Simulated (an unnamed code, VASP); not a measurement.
# Two plane-wave programs on I

INCAR

```
PREC     = Accurate       # precision mode
ENCUT    = 500            # plane-wave cutoff, eV
EDIFF    = 1E-7           # SCF threshold, eV
ISMEAR   = 0              # smearing method
SIGMA    = 0.05           # smearing width, eV
LREAL    = F              # projectors in reciprocal space
LASPH    = T              # aspherical terms in the spheres
NELM     = 120            # most SCF steps
ALGO     = Normal         # electronic algorithm
ISIF     = 3              # what is computed and relaxed
LWAVE    = F              # write WAVECAR
LCHARG   = F              # write CHGCAR
GGA      = PS             # functional
IVDW     = 12             # dispersion correction
IBRION   = 2              # ionic algorithm
NSW      = 80             # ionic steps
EDIFFG   = -0.02          # ionic threshold
GGA_COMPAT= F            
NELMIN   = 4
```

The input KPOINTS:

```
regular mesh
0
Gamma
  11 11 11
```

The input POSCAR:

```
I
1.0
    0.0000000000      2.3656004400      3.9098401300
    2.1922454700      0.0000000000      3.9098401300
    2.1922454700      2.3656004400      0.0000000000
I
1
Direct
    0.0000000000      0.0000000000      0.0000000000
```

Input for the unnamed code:

```yaml
crystal:
  lattice:
    - [0.0, 2.36560044, 3.90984013]
    - [2.19224547, 0.0, 3.90984013]
    - [2.19224547, 2.36560044, 0.0]
  atoms:
    - { symbol: I, position: [0.0, 0.0, 0.0] }
basis:
  ecutwfc: 650.0
kpoints:
  mp_grid:
    grid: [11, 11, 11]
hamiltonian:
  xc: pbesol
  dispersion: d3bj
scf:
  occupations:
    method: gaussian
    width: 0.05
relax:
  f_tol: 0.02
  cell: {}
```

Alike in both runs: task relaxation of cell and atoms; functional PBEsol; dispersion D3(BJ); k mesh 11 × 11 × 11; occupations gaussian, width 0.05 eV; no spin polarisation.

```csv
,VASP,unnamed code
version,VASP 6.6.1,unnamed code
potentials or method,"VASP PAW PBE potentials, release 64 (I), cutoff 500 eV","plane waves, PAW"
valence electrons in the cell,7,17
```

VASP gave:

* relaxed volume (Å³/atom): 34.06
* relaxed length of the cell vector where the two differ most in proportion (Å): 4.148

Question: Which values does the unnamed code return?

Answer: Relaxed volume (Å³/atom): 34.03; relaxed length of the cell vector where the two differ most in proportion (Å): 4.128.

VASP's potentials were made for PBE, not for PBEsol. VASP's potentials hold 7 valence electrons a cell and the unnamed code's 17, so a difference there can come from the potentials and not from the codes.

Spin-orbit coupling is off throughout. Noted on VASP's run: the volume moved by over 15 %.
